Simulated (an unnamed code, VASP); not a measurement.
## Two plane-wave programs on Ga2O3

INCAR

```
PREC = Accurate
ENCUT = 520
EDIFF = 1E-7
ISMEAR = 0
SIGMA = 0.05
LREAL = F
LASPH = T
NELM = 60
ALGO = Normal
ISIF = 2
LWAVE = F
LCHARG = F
GGA = PE
NBANDS = 55
KPAR = 4
```

The input KPOINTS:

```
regular mesh
0
Gamma
  10 10 6
```

Contents of POSCAR:

```
Ga2O3
1.0
    6.4765277822     -1.6034267860      0.0114924401
    6.4765277822      1.6034267860      0.0114924401
   -1.4588324020      0.0000000000      5.7076941923
Ga O
4 6
Direct
    0.0899134338      0.0899134338      0.7947233208
    0.9100865662      0.9100865662      0.2052766792
    0.6585007301      0.6585007301      0.3141978956
    0.3414992699      0.3414992699      0.6858021044
    0.1634883775      0.1634883775      0.1092060622
    0.8365116225      0.8365116225      0.8907939378
    0.1737013130      0.1737013130      0.5643594347
    0.8262986870      0.8262986870      0.4356405653
    0.4960195697      0.4960195697      0.2566813608
    0.5039804303      0.5039804303      0.7433186392
```

Input for the unnamed code:

```yaml
crystal:
  lattice:
    - [6.4765277822, -1.603426786, 0.0114924401]
    - [6.4765277822, 1.603426786, 0.0114924401]
    - [-1.458832402, 0.0, 5.7076941923]
  atoms:
    - { symbol: Ga, position: [0.0899134338, 0.0899134338, 0.7947233208] }
    - { symbol: Ga, position: [0.9100865662, 0.9100865662, 0.2052766792] }
    - { symbol: Ga, position: [0.6585007301, 0.6585007301, 0.3141978956] }
    - { symbol: Ga, position: [0.3414992699, 0.3414992699, 0.6858021044] }
    - { symbol: O, position: [0.1634883775, 0.1634883775, 0.1092060622] }
    - { symbol: O, position: [0.8365116225, 0.8365116225, 0.8907939378] }
    - { symbol: O, position: [0.173701313, 0.173701313, 0.5643594347] }
    - { symbol: O, position: [0.826298687, 0.826298687, 0.4356405653] }
    - { symbol: O, position: [0.4960195697, 0.4960195697, 0.2566813608] }
    - { symbol: O, position: [0.5039804303, 0.5039804303, 0.7433186392] }
basis:
  ecutwfc: 420
kpoints:
  mp_grid: { grid: [10, 10, 6] }
hamiltonian:
  xc: pbe
scf:
  occupations: { method: gaussian, width: 0.05 }
output:
  forces: true
  stress: true
  eigenvalues: true
```

Change from the starting cell: strain +0.0400 x Voigt [1, 1, 0, 0, 0, 0], atoms carried along.

Alike in both runs: task single point; functional PBE; k mesh 10 × 10 × 6; occupations gaussian, width 0.05 eV; no spin polarisation.

|  | VASP | unnamed code |
| --- | --- | --- |
| version | VASP 6.6.1 | unnamed code |
| potentials or method | VASP PAW PBE potentials, release 64 (Ga_d, O) | scalar-relativistic, plane waves, PAW |
| plane-wave cutoff (eV) | 520 | 420 |
| valence electrons in the cell | 88 | 88 |

The unnamed code gave:

```
gap on the k mesh at the Fermi level (eV)                     : 1.14
least direct gap on the mesh (eV)                             : 1.15
pressure (GPa)                                                : -11.7
traceless stress, the component that is largest in VASP (GPa) : 6.79
rms of the force components (eV/Å)                            : 0.237
```

**Question.** Which values does VASP return?

**Answer.** gap on the k mesh at the Fermi level (eV): 1.12; least direct gap on the mesh (eV): 1.13; pressure (GPa): -11.2; traceless stress, the component that is largest in VASP (GPa): 6.73; rms of the force components (eV/Å): 0.232.

Atom by atom the forces differ by 0.008 eV/Å (rms over components). The functional is the same, so the differences come from potentials, cutoffs and numerics.

Cost of the runs:

- unnamed code: 31 s of wall time on 2 threads of an Arm Neoverse V2, started by `dft run input.yaml --threads 2 --pin off --max-ram 5120MiB --backend cpu --events-out ev --progress --plain --runs-dir out`.

Each time is that of a single run on a shared host, so it is rough. A time includes anything else that the run computed. The unnamed code was a development build.
